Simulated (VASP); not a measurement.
A run of VASP 6.6.1 is set up as follows.

Contents of INCAR:

```
PREC     = Accurate       # precision mode
ENCUT    = 500            # plane-wave cutoff, eV
EDIFF    = 1E-6           # SCF threshold, eV
ISMEAR   = 0              # smearing method
SIGMA    = 0.2            # smearing width, eV
LREAL    = F              # projectors in reciprocal space
LASPH    = T              # aspherical terms in the spheres
NELM     = 200            # most SCF steps
ALGO     = Normal         # electronic algorithm
ISIF     = 2              # what is computed and relaxed
LWAVE    = F              # write WAVECAR
LCHARG   = F              # write CHGCAR
GGA      = PE             # functional
NBANDS   = 32             # bands
GGA_COMPAT= F            
LMAXMIX  = 6              # l up to which the mixer works
```

KPOINTS

```
Automatic mesh
0
Gamma
  3 3 3
```

The input POSCAR:

```
Ba4Er
1.0
    7.2796154003      0.0000000000      0.0000000000
    0.0000000000      7.2796154003      0.0000000000
    0.0000000000      0.0000000000      6.6755604859
Ba Er
4 1
Direct
    0.0000000000      0.5000000000      0.5000000000
    0.5000000000      0.0000000000      0.5000000000
    0.5000000000      0.5000000000      0.0000000000
    0.0000000000      0.0000000000      0.5000000000
    0.5000000000      0.5000000000      0.5000000000
```

Potentials or basis: VASP PAW PBE potentials, release 64 (Ba_sv, Er_3), 4f in core.

Command:

```bash
$ cat potpaw_PBE.64/Ba_sv/POTCAR potpaw_PBE.64/Er_3/POTCAR > POTCAR
$ mpirun -np 1 vasp_std > vasp.out
```

Q: Predict the band gap on the k mesh.

A: Zero (an odd number of electrons rules out a gap without spin polarisation).

Q: Estimate the pressure.

A: 0.5 GPa.

Stress tensor (GPa, compression positive):
```
0.44 0.00 0.00
0.00 0.44 0.00
0.00 0.00 0.54
```

Caveat: spin-orbit coupling is left out, which moves the levels of the heavy elements; the 4f electrons are frozen in the core, so they carry no moment and show no levels. Spin polarisation is off, so any magnetic state and its effect on volume and gap are missing.

The PBE single point behind this (5 atoms in its input) needed 50 s of wall time on one MPI rank of AMD EPYC 9R45 (Zen 5). The host was shared with other jobs.
